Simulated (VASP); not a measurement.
# Ta5Cu (P-6m2) in VASP: a series of runs

The runs below take Ta5Cu through single point, with PBE.

All numbers are computed with VASP 6.6.1; they aren't measurements. Logs are shortened: lines on timing, memory, paths and dates and some standing lists are left out, and cuts for length are marked.

## Step 1: The cell of the first run

Symmetry: P-6m2, No. 187, hexagonal system. Conventional cell: a = 2.884 Å, b = 2.884 Å, c = 14.740 Å, α = 90.00°, β = 90.00°, γ = 120.00°. Ta (site symmetry 3m) has 3 Cu at 2.80 Å and 9 Ta at 2.88 to 3.06 Å within 3.7 Å. Within 3.8 Å of Ta (site symmetry 3m) lie 12 Ta at 2.88 to 3.06 Å. Within 3.8 Å of Ta (site symmetry -6m2) lie 12 Ta at 2.88 to 3.05 Å. Within 3.7 Å of Cu (site symmetry -6m2) lie 6 Ta at 2.80 Å and 6 Cu at 2.88 Å.

The cell was generated, and may not be a known phase.

## Step 2: Single point, PBE

The input, INCAR:

```
SYSTEM = Ta5Cu
ALGO = Normal ; EDIFF = 1E-6
ENCUT = 600 ; GGA = PE
GGA_COMPAT = .False. ; ISIF = 2
ISMEAR = 0 ; LASPH = .True.
LCHARG = .True. ; LELF = .True.
LREAL = .False. ; LVHAR = .True.
LWAVE = .False. ; NBANDS = 42
NELM = 120 ; PREC = Accurate
SIGMA = 0.2
```

The input, KPOINTS:

```
k-points
0
Gamma
  6 6 1
  0 0 0
```

The input, POSCAR:

```
Ta5Cu
1.0
    2.8842787626      0.0000000000      0.0000000000
   -1.4421393813      2.4978586800      0.0000000000
    0.0000000000      0.0000000000     14.7395136992
Ta Cu
5 1
Direct
    0.0000000000      0.0000000000      0.8472278786
    0.6666666667      0.3333333333      0.6734507157
    0.0000000000      0.0000000000      0.5000000000
    0.6666666667      0.3333333333      0.3265492843
    0.0000000000      0.0000000000      0.1527721214
    0.6666666667      0.3333333333      0.0000000000
```

Potentials or basis: VASP PAW PBE potentials, release 64 (Ta_pv, Cu).

Command:

```bash
> cat potpaw_PBE.64/Ta_pv/POTCAR potpaw_PBE.64/Cu/POTCAR > POTCAR
> mpirun -np 1 vasp_std > vasp.out
```

OUTCAR:

```text
SYSTEM = Ta5Cu
   EDIFF = 1E-6
   ENCUT = 600
   GGA = PE
   ISIF = 2
   ISMEAR = 0
   LASPH = .True.
   LREAL = .False.
   NELM = 120
   PREC = Accurate

 ion  position               nearest neighbor table
   1  0.000  0.000  0.847-   6 2.80   6 2.80   6 2.80   2 3.06   2 3.06   2 3.06
   2  0.667  0.333  0.673-   3 3.05   3 3.05   3 3.05   1 3.06   1 3.06   1 3.06
   3  0.000  0.000  0.500-   2 3.05   4 3.05   2 3.05   4 3.05   2 3.05   4 3.05
   4  0.667  0.333  0.327-   3 3.05   3 3.05   3 3.05   5 3.06   5 3.06   5 3.06
   5  0.000  0.000  0.153-   6 2.80   6 2.80   6 2.80   4 3.06   4 3.06   4 3.06
   6  0.667  0.333  0.000-   1 2.80   5 2.80   1 2.80   5 2.80   1 2.80   5 2.80

  LATTYP: Found a hexagonal cell.
 ALAT       =     2.8842787626
 C/A-ratio  =     5.1102944314

  Lattice vectors:

 A1 = (   2.8842787626,   0.0000000000,   0.0000000000)
 A2 = (  -1.4421393813,   2.4978586800,   0.0000000000)
 A3 = (   0.0000000000,   0.0000000000,  14.7395136992)

Analysis of symmetry for initial positions (statically):
=====================================================================
 Subroutine PRICEL returns:
 Original cell was already a primitive cell.

 Routine SETGRP: Setting up the symmetry group for a
 hexagonal supercell.

 Subroutine GETGRP returns: Found 12 space group operations
 (whereof 12 operations were pure point group operations)
 out of a pool of 24 trial point group operations.

The static configuration has the point symmetry D_3h.

Analysis of symmetry for dynamics (positions and initial velocities):
=====================================================================
 Subroutine PRICEL returns:
 Original cell was already a primitive cell.

 Routine SETGRP: Setting up the symmetry group for a
 hexagonal supercell.

 Subroutine GETGRP returns: Found 12 space group operations
 (whereof 12 operations were pure point group operations)
 out of a pool of 24 trial point group operations.

The dynamic configuration has the point symmetry D_3h.

 Subroutine INISYM returns: Found 12 space group operations
 (whereof 12 operations are pure point group operations),
 and found     1 'primitive' translations

----------------------------------------------------------------------------------------

                                     Primitive cell

  volume of cell :     106.1911

  direct lattice vectors                    reciprocal lattice vectors
     2.884278763  0.000000000  0.000000000     0.346707126  0.200171452  0.000000000
    -1.442139381  2.497858680  0.000000000     0.000000000  0.400342905  0.000000000
     0.000000000  0.000000000 14.739513699     0.000000000  0.000000000  0.067844843

  length of vectors
     2.884278763  2.884278763 14.739513699     0.400342905  0.400342905  0.067844843

  position of ions in fractional coordinates (direct lattice)
     0.000000000  0.000000000  0.847227879
     0.666666667  0.333333333  0.673450716
     0.000000000  0.000000000  0.500000000
     0.666666667  0.333333333  0.326549284
     0.000000000  0.000000000  0.152772121
     0.666666667  0.333333333  0.000000000

  ion indices of the primitive-cell ions
   primitive index   ion index
                 1           1
                 2           2
                 3           3
                 4           4
                 5           5
                 6           6

----------------------------------------------------------------------------------------

 KPOINTS: k-points

Automatic generation of k-mesh.
 Grid dimensions read from file:
 generate k-points for:    6    6    1

 Generating k-lattice:

  Cartesian coordinates                     Fractional coordinates (reciprocal lattice)
     0.057784521  0.033361909  0.000000000     0.166666667  0.000000000  0.000000000
     0.000000000  0.066723817  0.000000000     0.000000000  0.166666667  0.000000000
     0.000000000  0.000000000  0.067844843     0.000000000  0.000000000  1.000000000

  Length of vectors
     0.066723817  0.066723817  0.067844843

  Shift w.r.t. Gamma in fractional coordinates (k-lattice)
     0.000000000  0.000000000  0.000000000

 Subroutine IBZKPT returns following result:
 ===========================================

 Found      7 irreducible k-points:

 Following reciprocal coordinates:
            Coordinates               Weight
  0.000000  0.000000  0.000000      1.000000
  0.166667 -0.000000  0.000000      6.000000
  0.333333 -0.000000  0.000000      6.000000
  0.500000 -0.000000  0.000000      3.000000
  0.166667  0.166667  0.000000      6.000000
  0.333333  0.166667  0.000000     12.000000
  0.333333  0.333333  0.000000      2.000000
   k-points           NKPTS =      7   k-points in BZ     NKDIM =      7   number of bands    NBANDS=     42
   number of dos      NEDOS =    301   number of ions     NIONS =      6
   total plane-waves  NPLWV =  69120
   dimension x,y,z NGX =    24 NGY =   24 NGZ =  120
   dimension x,y,z NGXF=    48 NGYF=   48 NGZF=  240
   ions per type =               5   1
   NGX,Y,Z   is equivalent  to a cutoff of  13.83, 13.83, 13.53 a.u.
   NGXF,Y,Z  is equivalent  to a cutoff of  27.67, 27.67, 27.07 a.u.
 SYSTEM =  Ta5Cu
   PREC   = accura    normal or accurate (medium, high low for compatibility)
   ISTART =      0    job   : 0-new  1-cont  2-samecut
   ICHARG =      2    charge: 1-file 2-atom 10-const
   ISPIN  =      1    spin polarized calculation?
   LNONCOLLINEAR =      F non collinear calculations
   LSORBIT =      F    spin-orbit coupling
   LASPH  =      T    aspherical Exc in radial PAW
   ENCUT  =  600.0 eV  44.10 Ry    6.64 a.u.   5.76  5.76 29.44*2*pi/ulx,y,z
   NELM   =    120;   NELMIN=  2; NELMDL= -5     # of ELM steps
   EDIFF  = 0.1E-05   stopping-criterion for ELM
   LREAL  =      F    real-space projection
   EDIFFG = 0.1E-04   stopping-criterion for IOM
   NSW    =      0    number of steps for IOM
   IBRION =     -1    ionic relax: 0-MD 1-quasi-New 2-CG
   NFREE  =      0    steps in history (QN), initial steepest desc. (CG)
   ISIF   =      2    stress and relaxation
   ISYM   =      2    0-nonsym 1-usesym 2-fastsym
   POTIM  = 0.5000    time-step for ionic-motion
   TEBEG  =    0.0;   TEEND  =   0.0 temperature during run
   PSTRESS=    0.0 pullay stress
   NELECT =      66.0000    total number of electrons
   NUPDOWN=      -1.0000    fix difference up-down
   EMIN   =  10.00;   EMAX   =-10.00  energy-range for DOS
   EFERMI =   0.00;   METHOD = LEGACY
   ISMEAR =     0;   SIGMA  =   0.20  broadening in eV -4-tet -1-fermi 0-gaus
   EFERMI_NEDOS =   21; number of points for ismear=-14 and -15
   IALGO  =     38    algorithm
   IMIX   =      4    mixing-type and parameters
     AMIX     =   0.40;   BMIX     =  1.00
     AMIX_MAG =   1.60;   BMIX_MAG =  1.00
  volume/ion in A,a.u.               =      17.70       119.44
  Fermi-wavevector in a.u.,A,eV,Ry     =   1.397098  2.640132 26.556960  1.951882
  Thomas-Fermi vector in A             =   2.520387
   LORBIT       =      0    0 simple, 1 ext, 2 COOP (PROOUT), +10 PAW based schemes
   GGA     = PE    functional components
   LHFCALC =     F    Hartree Fock is set to
   AEXX    =    0.0000 exact exchange contribution
   IVDW    =     0    specifies the selected vdW correction
   LEPSILON=     F    determine dielectric tensor
   LRPA    =     F    only Hartree local field effects (RPA)
 non-spin polarized calculation
 Gauss-broadening in eV      SIGMA  =   0.20
  energy-cutoff  :      600.00
  volume of cell :      106.19
 maximum number of plane-waves:      3560
 NGX is ok and might be reduce to    24
   NGX = 11   NGY = 11   NGZ = 59

 number of electron      66.0000004 magnetization

 Free energy of the ion-electron system (eV)
  ---------------------------------------------------
  ext. energy  EPLUGINS =         0.00000000
  ---------------------------------------------------
  free energy    TOTEN  =       -61.19752327 eV

  energy without entropy =      -61.03037037  energy(sigma->0) =      -61.11394682

 E-fermi :   5.7793     XC(G=0): -12.3926

 val. band max:        5.7707290262   @ k =   0.1667  -0.0000   0.0000
 cond. band min:       5.8342508350   @ k =   0.1667  -0.0000   0.0000
 fundamental gap:      0.0635218088
 Fermi energy:         5.7793083588

 k-point     1 :       0.0000    0.0000    0.0000
  band No.  band energies     occupation
      1     -28.7407      2.00000
      2     -28.6487      2.00000
      3     -28.4309      2.00000
      4     -28.1882      2.00000
      5     -27.9605      2.00000
      6     -27.8494      2.00000
[... 34 lines left out ...]
     41       6.8737      0.00000
     42       9.0118      0.00000

 k-point     2 :       0.1667   -0.0000    0.0000
  band No.  band energies     occupation
      1     -28.6615      2.00000
      2     -28.5933      2.00000
      3     -28.4117      2.00000
      4     -28.2218      2.00000
      5     -28.1320      2.00000
      6     -28.1064      2.00000
[... 34 lines left out ...]
     41       7.8288      0.00000
     42       8.1289      0.00000

 k-point     3 :       0.3333   -0.0000    0.0000
  band No.  band energies     occupation
      1     -28.6872      2.00000
      2     -28.6835      2.00000
      3     -28.6308      2.00000
      4     -28.6169      2.00000
      5     -28.5319      2.00000
      6     -28.4548      2.00000
[... 34 lines left out ...]
     41       9.1260      0.00000
     42       9.3701      0.00000

 k-point     4 :       0.5000   -0.0000    0.0000
  band No.  band energies     occupation
      1     -28.9294      2.00000
      2     -28.9267      2.00000
      3     -28.8628      2.00000
      4     -28.8426      2.00000
      5     -28.7653      2.00000
      6     -28.3505      2.00000
[... 34 lines left out ...]
     41       9.9918      0.00000
     42      10.9825      0.00000

 k-point     5 :       0.1667    0.1667    0.0000
  band No.  band energies     occupation
      1     -28.5595      2.00000
      2     -28.5564      2.00000
      3     -28.4930      2.00000
      4     -28.4749      2.00000
      5     -28.4438      2.00000
      6     -28.3954      2.00000
[... 34 lines left out ...]
     41       8.2332      0.00000
     42       9.0403      0.00000

 k-point     6 :       0.3333    0.1667    0.0000
  band No.  band energies     occupation
      1     -28.7970      2.00000
      2     -28.7964      2.00000
      3     -28.7290      2.00000
      4     -28.7208      2.00000
      5     -28.6493      2.00000
      6     -28.3567      2.00000
[... 34 lines left out ...]
     41       9.1349      0.00000
     42       9.5432      0.00000

 k-point     7 :       0.3333    0.3333    0.0000
  band No.  band energies     occupation
      1     -28.6306      2.00000
      2     -28.6204      2.00000
      3     -28.6186      2.00000
      4     -28.6128      2.00000
      5     -28.5877      2.00000
      6     -28.5428      2.00000
[... 34 lines left out ...]
     41       9.3582      0.00000
     42       9.6299      0.00000

------------------------ aborting loop because EDIFF is reached ----------------------------------------

  FORCE on cell =-STRESS in cart. coord.  units (eV):
  Direction    XX          YY          ZZ          XY          YZ          ZX
  --------------------------------------------------------------------------------------
  -------------------------------------------------------------------------------------
  Total       -0.3213102     -0.3213102      0.4138614      0.0000000      0.0000000     -0.0000000
  in kB       -4.8478234     -4.8478234      6.2442070      0.0000000      0.0000000     -0.0000000
  external PRESSURE =      -1.1504799 kB  Pullay stress =       0.0000000 kB

 VOLUME and BASIS-vectors are now :
 -----------------------------------------------------------------------------
  energy-cutoff  :      600.00
  volume of cell :      106.19
      direct lattice vectors                 reciprocal lattice vectors
     2.884278763  0.000000000  0.000000000     0.346707126  0.200171452  0.000000000
    -1.442139381  2.497858680  0.000000000     0.000000000  0.400342905  0.000000000
     0.000000000  0.000000000 14.739513699     0.000000000  0.000000000  0.067844843

 POSITION                                       TOTAL-FORCE (eV/Angst)
 -----------------------------------------------------------------------------------
      0.00000      0.00000     12.48773         0.000000      0.000000      0.006528
      1.44214      0.83262      9.92634        -0.000000     -0.000000     -0.033417
      0.00000      0.00000      7.36976         0.000000     -0.000000     -0.000000
      1.44214      0.83262      4.81318        -0.000000     -0.000000      0.033417
      0.00000      0.00000      2.25179         0.000000      0.000000     -0.006528
      1.44214      0.83262      0.00000         0.000000     -0.000000     -0.000000
 -----------------------------------------------------------------------------------
    total drift:                               -0.000000      0.000000      0.000000

  FREE ENERGIE OF THE ION-ELECTRON SYSTEM (eV)
  ---------------------------------------------------
  free  energy   TOTEN  =       -61.1975232726 eV

  energy  without entropy=      -61.0303703747  energy(sigma->0) =      -61.11394682
```

It took 1.8 min on 1 thread of Intel Xeon (Emerald Rapids), shared host; peak memory 0.25 GiB.

Results:

| Item | Value |
| --- | --- |
| Free energy | -61.1975 eV |
| Pressure | -0.1 GPa |
| Largest force | 0.033 eV/Å |
| Band gap on the k mesh | zero (bands 33 and 34 overlap by 1.28 eV) |

Forces in eV/Å, atoms in the order of the input:
```
Ta   0.000  0.000  0.007
Ta   0.000  0.000 -0.033
Ta   0.000  0.000  0.000
Ta   0.000  0.000  0.033
Ta   0.000  0.000 -0.007
Cu   0.000  0.000  0.000
```

Levels at points of the mesh, in eV from the Fermi level:
| k point | band 31 | band 32 | band 33 | band 34 | band 35 | band 36 |
| --- | --- | --- | --- | --- | --- | --- |
| (0.00, 0.00, 0.00) | 0.09 | 0.58 | 0.58 | 0.62 | 0.62 | 0.68 |
| (0.50, 0.00, 0.00) | -0.88 | 0.34 | 0.69 | 0.73 | 1.09 | 1.54 |

Caveat: the k points lie up to 0.43 Å⁻¹ apart, too coarse for converged energies and pressures of a metal; spin-orbit coupling is left out, which moves the levels of the heavy elements.

## Step 3: Single point, PBE

This run uses another cell than the first one, of 22.54 Å³/atom.

The input, INCAR:

```
SYSTEM = Ta5Cu
ALGO = Normal
EDIFF = 1E-6
ENCUT = 600
GGA = PE
GGA_COMPAT = .False.
ISIF = 2
ISMEAR = 0
LASPH = .True.
LCHARG = .True.
LELF = .True.
LREAL = .False.
LVHAR = .True.
LWAVE = .False.
NBANDS = 42
NELM = 120
PREC = Accurate
SIGMA = 0.2
```

The input, KPOINTS:

```
k-points
0
Gamma
  5 5 2
  0 0 0
```

The input, POSCAR:

```
Ta5Cu
1.0
    3.7090980983     -0.0000000030      0.0000000000
   -1.8545490465      3.2121731797      0.0000000000
    0.0000000000      0.0000000000     11.3504325045
Ta Cu
5 1
Direct
    0.0000000000      0.0000000000      0.3824672644
    0.0000000000      0.0000000000      0.6175327356
    0.6666666667      0.3333333333      0.7766254025
    0.6666666667      0.3333333333      0.2233745975
    0.0000000000      0.0000000000      0.0000000000
    0.6666666667      0.3333333333      0.0000000000
```

Potentials or basis: VASP PAW PBE potentials, release 64 (Ta_pv, Cu).

Command:

```bash
> cat potpaw_PBE.64/Ta_pv/POTCAR potpaw_PBE.64/Cu/POTCAR > POTCAR
> mpirun -np 1 vasp_std > vasp.out
```

Run time: 88 s. Hardware: 1 thread of Intel Xeon 8481C, shared host; peak memory 0.3 GiB.

It converged, with:

| Quantity | Value |
| --- | --- |
| Free energy | -52.1592 eV |
| Pressure | 0.3 GPa |
| Largest force | 0.055 eV/Å |
| Band gap on the k mesh | zero (bands 33 and 34 overlap by 0.55 eV) |

Forces in eV/Å, atoms in the order of the input:
```
Ta   0.000  0.000 -0.003
Ta   0.000  0.000  0.003
Ta   0.000  0.000  0.055
Ta   0.000  0.000 -0.055
Ta   0.000  0.000  0.000
Cu   0.000  0.000  0.000
```

Stress tensor (GPa, compression positive):
```
0.05 0.00 0.00
0.00 0.05 0.00
0.00 0.00 0.71
```

Levels at points of the mesh, in eV from the Fermi level:
```tsv
k point	band 30	band 31	band 32	band 33	band 34	band 35	band 36	band 37
(0.00, 0.00, 0.00)	-0.64	-0.61	-0.42	-0.42	-0.30	-0.30	-0.16	-0.16
(0.00, 0.00, 0.50)	-0.88	-0.48	-0.48	-0.19	-0.19	0.06	0.06	0.32
```

Caveat: the k points lie up to 0.39 Å⁻¹ apart, too coarse for converged energies and pressures of a metal; spin-orbit coupling is left out, which moves the levels of the heavy elements.

[end of part 1 of 2]

The gap in the log of VASP goes by the Fermi energy; the results here count the filled bands.